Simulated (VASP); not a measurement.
# Cd4Se3 (P1) in VASP: single point with PBE

Aim: the single point of Cd4Se3 with PBE.

All numbers are computed with VASP 6.6.1; they aren't measurements. Logs are shortened: lines on timing, memory, paths and dates and some standing lists are left out, and cuts for length are marked.

## Step 1: The cell of the first run

The typed cell holds 7 atoms: a = 4.361 Å, b = 4.373 Å, c = 13.779 Å, α = 90.15°, β = 97.44°, γ = 120.12°.

## Step 2: Single point, PBE

Contents of INCAR:

```
PREC = Accurate
ENCUT = 520
EDIFF = 1E-6
ISMEAR = 0
SIGMA = 0.2
LREAL = False
LASPH = True
NELM = 60
ALGO = Normal
ISIF = 2
LWAVE = False
LCHARG = False
GGA = PE
NBANDS = 42
```

Contents of KPOINTS:

```
regular mesh
0
Gamma
  6 6 2
```

Contents of POSCAR:

```
Cd4Se3
1.0
    4.3516091930     -0.0113986995     -0.2885688855
   -2.1898594253      3.7851919772     -0.0060443756
   -0.8793708961     -0.5284298684     13.7405735593
Cd Se
4 3
Direct
    0.2946008690      0.1465099746      0.7407678952
    0.7401768442      0.3729550322      0.4732947909
    0.2656055997      0.6327156994      0.2100248196
    0.4567529173      0.2250205639      0.9435244258
    0.1117608918      0.0593515131      0.5428329591
    0.6357873341      0.3184726008      0.2781573654
    0.1619822106      0.5783079492      0.0143977437
```

Potentials or basis: VASP PAW PBE potentials, release 64 (Cd, Se).

Command:

```sh
cat potpaw_PBE.64/Cd/POTCAR potpaw_PBE.64/Se/POTCAR > POTCAR
mpirun -np 1 vasp_std > vasp.out
```

OUTCAR:

```text
PREC = Accurate
   ENCUT = 520
   EDIFF = 1E-6
   ISMEAR = 0
   LREAL = False
   LASPH = True
   NELM = 60
   ISIF = 2
   GGA = PE

 ion  position               nearest neighbor table
   1  0.295  0.147  0.741-   5 2.71   4 2.77
   2  0.740  0.373  0.473-   6 2.66   5 2.69   5 2.69   5 2.69
   3  0.266  0.633  0.210-   7 2.66   6 2.68   6 2.69   6 2.69
   4  0.457  0.225  0.944-   7 2.69   7 2.70   7 2.70   1 2.77
   5  0.112  0.059  0.543-   2 2.69   2 2.69   2 2.69   1 2.71
   6  0.636  0.318  0.278-   2 2.66   3 2.68   3 2.69   3 2.69
   7  0.162  0.578  0.014-   3 2.66   4 2.69   4 2.70   4 2.70

  LATTYP: Found a triclinic cell.
 ALAT       =     4.3590681039
 B/A-ratio  =     1.0031979119
 C/A-ratio  =     3.1609555352
 COS(alpha) =     0.0026149419
 COS(beta)  =     0.1322502096
 COS(gamma) =     0.5011155457

  Lattice vectors:

 A1 = (  -2.1617497677,  -3.7737932777,   0.2946132611)
 A2 = (   2.1898594253,  -3.7851919772,   0.0060443756)
 A3 = (  -0.8793708961,  -0.5284298684,  13.7405735593)

Analysis of symmetry for initial positions (statically):
=====================================================================
 Subroutine PRICEL returns:
 Original cell was already a primitive cell.

 Routine SETGRP: Setting up the symmetry group for a
 triclinic supercell.

 Subroutine GETGRP returns: Found  1 space group operations
 (whereof  1 operations were pure point group operations)
 out of a pool of  2 trial point group operations.

The static configuration has the point symmetry C_1 .

Analysis of symmetry for dynamics (positions and initial velocities):
=====================================================================
 Subroutine PRICEL returns:
 Original cell was already a primitive cell.

 Routine SETGRP: Setting up the symmetry group for a
 triclinic supercell.

 Subroutine GETGRP returns: Found  1 space group operations
 (whereof  1 operations were pure point group operations)
 out of a pool of  2 trial point group operations.

The dynamic configuration has the point symmetry C_1 .

 Subroutine INISYM returns: Found  1 space group operations
 (whereof  1 operations are pure point group operations),
 and found     1 'primitive' translations

----------------------------------------------------------------------------------------

                                     Primitive cell

  volume of cell :     224.6789

  direct lattice vectors                    reciprocal lattice vectors
     4.351609193 -0.011398699 -0.288568885     0.231474873  0.133947793  0.019965271
    -2.189859425  3.785191977 -0.006044376     0.001375799  0.264999753  0.010279311
    -0.879370896 -0.528429868 13.740573559     0.004861861  0.002929639  0.073200983

  length of vectors
     4.361181549  4.373008020 13.778820452     0.268181357  0.265202614  0.073420735

  position of ions in fractional coordinates (direct lattice)
     0.294600869  0.146509975  0.740767895
     0.740176844  0.372955032  0.473294791
     0.265605600  0.632715699  0.210024820
     0.456752917  0.225020564  0.943524426
     0.111760892  0.059351513  0.542832959
     0.635787334  0.318472601  0.278157365
     0.161982211  0.578307949  0.014397744

  ion indices of the primitive-cell ions
   primitive index   ion index
                 1           1
                 2           2
                 3           3
                 4           4
                 5           5
                 6           6
                 7           7

----------------------------------------------------------------------------------------

 KPOINTS: regular mesh

Automatic generation of k-mesh.
 Grid dimensions read from file:
 generate k-points for:    6    6    2

 Generating k-lattice:

  Cartesian coordinates                     Fractional coordinates (reciprocal lattice)
     0.038579146  0.022324632  0.003327545     0.166666667 -0.000000000 -0.000000000
     0.000229300  0.044166626  0.001713218    -0.000000000  0.166666667  0.000000000
     0.002430931  0.001464820  0.036600491     0.000000000 -0.000000000  0.500000000

  Length of vectors
     0.044696893  0.044200436  0.036710368

  Shift w.r.t. Gamma in fractional coordinates (k-lattice)
     0.000000000  0.000000000  0.000000000

 Subroutine IBZKPT returns following result:
 ===========================================

 Found     40 irreducible k-points:

 Following reciprocal coordinates:
            Coordinates               Weight
  0.000000  0.000000  0.000000      1.000000
  0.166667 -0.000000  0.000000      2.000000
  0.333333 -0.000000 -0.000000      2.000000
  0.500000 -0.000000 -0.000000      1.000000
 -0.000000  0.166667 -0.000000      2.000000
  0.166667  0.166667  0.000000      2.000000
[... 16 lines left out ...]
  0.333333 -0.000000  0.500000      2.000000
  0.500000  0.000000  0.500000      1.000000
 [... further k-points ...]
   k-points           NKPTS =     40   k-points in BZ     NKDIM =     40   number of bands    NBANDS=     42
   number of dos      NEDOS =    301   number of ions     NIONS =      7
   total plane-waves  NPLWV = 124416
   dimension x,y,z NGX =    32 NGY =   36 NGZ =  108
   dimension x,y,z NGXF=    64 NGYF=   72 NGZF=  216
   ions per type =               4   3
   NGX,Y,Z   is equivalent  to a cutoff of  12.20, 13.69, 13.03 a.u.
   NGXF,Y,Z  is equivalent  to a cutoff of  24.40, 27.37, 26.06 a.u.
 SYSTEM =  unknown system
   PREC   = accura    normal or accurate (medium, high low for compatibility)
   ISTART =      0    job   : 0-new  1-cont  2-samecut
   ICHARG =      2    charge: 1-file 2-atom 10-const
   ISPIN  =      1    spin polarized calculation?
   LNONCOLLINEAR =      F non collinear calculations
   LSORBIT =      F    spin-orbit coupling
   LASPH  =      T    aspherical Exc in radial PAW
   ENCUT  =  520.0 eV  38.22 Ry    6.18 a.u.   8.11  8.13 25.62*2*pi/ulx,y,z
   NELM   =     60;   NELMIN=  2; NELMDL= -5     # of ELM steps
   EDIFF  = 0.1E-05   stopping-criterion for ELM
   LREAL  =      F    real-space projection
   EDIFFG = 0.1E-04   stopping-criterion for IOM
   NSW    =      0    number of steps for IOM
   IBRION =     -1    ionic relax: 0-MD 1-quasi-New 2-CG
   NFREE  =      0    steps in history (QN), initial steepest desc. (CG)
   ISIF   =      2    stress and relaxation
   ISYM   =      2    0-nonsym 1-usesym 2-fastsym
   POTIM  = 0.5000    time-step for ionic-motion
   TEBEG  =    0.0;   TEEND  =   0.0 temperature during run
   PSTRESS=    0.0 pullay stress
   NELECT =      66.0000    total number of electrons
   NUPDOWN=      -1.0000    fix difference up-down
   EMIN   =  10.00;   EMAX   =-10.00  energy-range for DOS
   EFERMI =   0.00;   METHOD = LEGACY
   ISMEAR =     0;   SIGMA  =   0.20  broadening in eV -4-tet -1-fermi 0-gaus
   EFERMI_NEDOS =   21; number of points for ismear=-14 and -15
   IALGO  =     38    algorithm
   IMIX   =      4    mixing-type and parameters
     AMIX     =   0.40;   BMIX     =  1.00
     AMIX_MAG =   1.60;   BMIX_MAG =  1.00
  volume/ion in A,a.u.               =      32.10       216.60
  Fermi-wavevector in a.u.,A,eV,Ry     =   1.088267  2.056526 16.113716  1.184325
  Thomas-Fermi vector in A             =   2.224445
   LORBIT       =      0    0 simple, 1 ext, 2 COOP (PROOUT), +10 PAW based schemes
   GGA     = PE    functional components
   LHFCALC =     F    Hartree Fock is set to
   AEXX    =    0.0000 exact exchange contribution
   IVDW    =     0    specifies the selected vdW correction
   LEPSILON=     F    determine dielectric tensor
   LRPA    =     F    only Hartree local field effects (RPA)
 non-spin polarized calculation
 Gauss-broadening in eV      SIGMA  =   0.20
  energy-cutoff  :      520.00
  volume of cell :      224.68
 maximum number of plane-waves:      6072
   NGX = 17   NGY = 17   NGZ = 51

 number of electron      65.9999999 magnetization

 Free energy of the ion-electron system (eV)
  ---------------------------------------------------
  ext. energy  EPLUGINS =         0.00000000
  ---------------------------------------------------
  free energy    TOTEN  =       -16.70265513 eV

  energy without entropy =      -16.70073859  energy(sigma->0) =      -16.70169686

 E-fermi :   0.5005     XC(G=0):  -8.3426

 val. band max:        0.2656775533   @ k =   0.0000  -0.0000   0.5000
 cond. band min:       0.6712167309   @ k =   0.0000  -0.0000   0.5000
 fundamental gap:      0.4055391776
 Fermi energy:         0.5005429174

 k-point     1 :       0.0000    0.0000    0.0000
  band No.  band energies     occupation
      1     -12.1996      2.00000
      2     -12.0399      2.00000
      3     -11.8512      2.00000
      4      -7.8881      2.00000
      5      -7.7366      2.00000
      6      -7.7353      2.00000
[... 34 lines left out ...]
     41       6.3276      0.00000
     42       6.3413      0.00000

 k-point     2 :       0.1667   -0.0000    0.0000
  band No.  band energies     occupation
      1     -12.1338      2.00000
      2     -11.9898      2.00000
      3     -11.8049      2.00000
      4      -7.8807      2.00000
      5      -7.7083      2.00000
      6      -7.6951      2.00000
[... 34 lines left out ...]
     41       5.9870      0.00000
     42       6.2827      0.00000

 k-point     3 :       0.3333   -0.0000   -0.0000
  band No.  band energies     occupation
      1     -11.9971      2.00000
      2     -11.8917      2.00000
      3     -11.7118      2.00000
      4      -7.8677      2.00000
      5      -7.6647      2.00000
      6      -7.6443      2.00000
[... 34 lines left out ...]
     41       5.8853      0.00000
     42       6.6562      0.00000

 k-point     4 :       0.5000   -0.0000   -0.0000
  band No.  band energies     occupation
      1     -11.9249      2.00000
      2     -11.8452      2.00000
      3     -11.6650      2.00000
      4      -7.8616      2.00000
      5      -7.6507      2.00000
      6      -7.6324      2.00000
[... 844 lines left out ...]
     41       5.9259      0.00000
     42       6.2129      0.00000

 k-point    23 :       0.3333   -0.0000    0.5000
  band No.  band energies     occupation
      1     -11.9971      2.00000
      2     -11.8917      2.00000
      3     -11.7118      2.00000
      4      -7.8669      2.00000
      5      -7.6637      2.00000
      6      -7.6427      2.00000
[... 34 lines left out ...]
     41       5.8909      0.00000
     42       6.6912      0.00000

 k-point    24 :       0.5000    0.0000    0.5000
  band No.  band energies     occupation
      1     -11.9252      2.00000
      2     -11.8448      2.00000
      3     -11.6651      2.00000
      4      -7.8606      2.00000
      5      -7.6469      2.00000
      6      -7.6311      2.00000
[... 34 lines left out ...]
     41       5.9281      0.00000
     42       6.5566      0.00000

 [... further k-points ...]

------------------------ aborting loop because EDIFF is reached ----------------------------------------

  FORCE on cell =-STRESS in cart. coord.  units (eV):
  Direction    XX          YY          ZZ          XY          YZ          ZX
  --------------------------------------------------------------------------------------
  -------------------------------------------------------------------------------------
  Total        0.2889042      0.2918868      0.3807791      0.0057918     -0.0109003     -0.0140470
  in kB        2.0601657      2.0814347      2.7153227      0.0413012     -0.0777298     -0.1001687
  external PRESSURE =       2.2856410 kB  Pullay stress =       0.0000000 kB

 VOLUME and BASIS-vectors are now :
 -----------------------------------------------------------------------------
  energy-cutoff  :      520.00
  volume of cell :      224.68
      direct lattice vectors                 reciprocal lattice vectors
     4.351609193 -0.011398699 -0.288568885     0.231474873  0.133947793  0.019965271
    -2.189859425  3.785191977 -0.006044376     0.001375799  0.264999753  0.010279311
    -0.879370896 -0.528429868 13.740573559     0.004861861  0.002929639  0.073200983

 POSITION                                       TOTAL-FORCE (eV/Angst)
 -----------------------------------------------------------------------------------
      0.30974      0.15977     10.09268         0.000088     -0.000118      0.002696
      1.98804      1.15317      6.28750         0.000735      0.000295      0.001567
     -0.41444      2.28094      2.80539         0.001321     -0.000026      0.000828
      0.66514      0.34795     12.83140         0.000343      0.000650     -0.005223
     -0.12098     -0.06347      7.42623        -0.000872     -0.000548      0.002046
      1.82468      1.05125      3.63665        -0.001195     -0.000053     -0.000332
     -0.57419      2.17955      0.14759        -0.000419     -0.000200     -0.001583
 -----------------------------------------------------------------------------------
    total drift:                                0.000034      0.000498     -0.000002

  FREE ENERGIE OF THE ION-ELECTRON SYSTEM (eV)
  ---------------------------------------------------
  free  energy   TOTEN  =       -16.7026551287 eV

  energy  without entropy=      -16.7007385935  energy(sigma->0) =      -16.70169686
```

Wall time 5 min (1 thread of Intel Xeon Platinum 8559C (Emerald Rapids), shared host); peak memory 0.52 GiB.

What came out:

- Free energy: -16.7027 eV
- Pressure: 0.2 GPa
- Largest force: 0.005 eV/Å
- Band gap on the k mesh: 0.41 eV

Forces in eV/Å, atoms in the order of the input:
```
Cd   0.000  0.000  0.003
Cd   0.001  0.000  0.002
Cd   0.001  0.000  0.001
Cd   0.000  0.001 -0.005
Se  -0.001 -0.001  0.002
Se  -0.001  0.000  0.000
Se   0.000  0.000 -0.002
```
